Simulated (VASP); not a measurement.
Write the native input for VASP 6.6.1 that does the following.

```yaml
Task: single point
Functional: PBE
Potentials_or_basis: VASP PAW PBE potentials, release 64 (V_sv, O)
Cutoff: 520 eV
k_mesh: 11 × 11 × 11
Occupations: fermi-dirac, width 0.0612256 eV
Spin: no spin polarisation
Dipole_correction: no
Further_INCAR_settings: ALGO = Normal; EDIFF = 1e-06; NBANDS = 69
```

The structure of V2O5 (cubic X2O5 type) lies in POSCAR:

```
V2O5
1.0
    4.9314117617      0.0000000000      0.0000000000
    0.0000000000      4.9314117617      0.0000000000
    0.0000000000      0.0000000000      4.9314117617
V O
4 10
Direct
    0.0000000000      0.0000000000      0.0000000000
    0.5000000000      0.5000000000      0.0000000000
    0.5000000000      0.0000000000      0.5000000000
    0.0000000000      0.5000000000      0.5000000000
    0.5000000000      0.0000000000      0.0000000000
    0.0000000000      0.5000000000      0.0000000000
    0.0000000000      0.0000000000      0.5000000000
    0.5000000000      0.5000000000      0.5000000000
    0.7500000000      0.7500000000      0.2500000000
    0.7500000000      0.2500000000      0.7500000000
    0.2500000000      0.7500000000      0.7500000000
    0.7500000000      0.2500000000      0.2500000000
    0.2500000000      0.7500000000      0.2500000000
    0.2500000000      0.2500000000      0.7500000000
```

These files were run (other wordings do the same):

INCAR

```
SYSTEM = V2O5
ALGO = Normal
EDIFF = 1E-6
ENCUT = 520
GGA = PE
ISIF = 2
ISMEAR = -1
LASPH = .TRUE.
LCHARG = .FALSE.
LREAL = .FALSE.
LWAVE = .FALSE.
NBANDS = 69
NELM = 60
PREC = Accurate
SIGMA = 0.06122561905347299
```

KPOINTS

```
k-points
0
G
  11 11 11
  0 0 0
```

Potentials or basis: VASP PAW PBE potentials, release 64 (V_sv, O).

Launch:

```console
$ cat potpaw_PBE.64/V_sv/POTCAR potpaw_PBE.64/O/POTCAR > POTCAR
$ mpirun -np 1 vasp_std > vasp.out
```

It gave:

| Property | Result |
| --- | --- |
| Pressure | 0.5 GPa |
| Band gap on the k mesh | zero (bands 56 and 57 overlap by 0.60 eV) |

Caveat: the run has no spin polarisation; semilocal functionals often make such compounds metallic where correlation or magnetic order opens a gap, which also shifts bond lengths.

Run time: 12 min on 1 thread of Intel Xeon 8259CL, with other jobs on the host, peak memory 0.44 GiB.
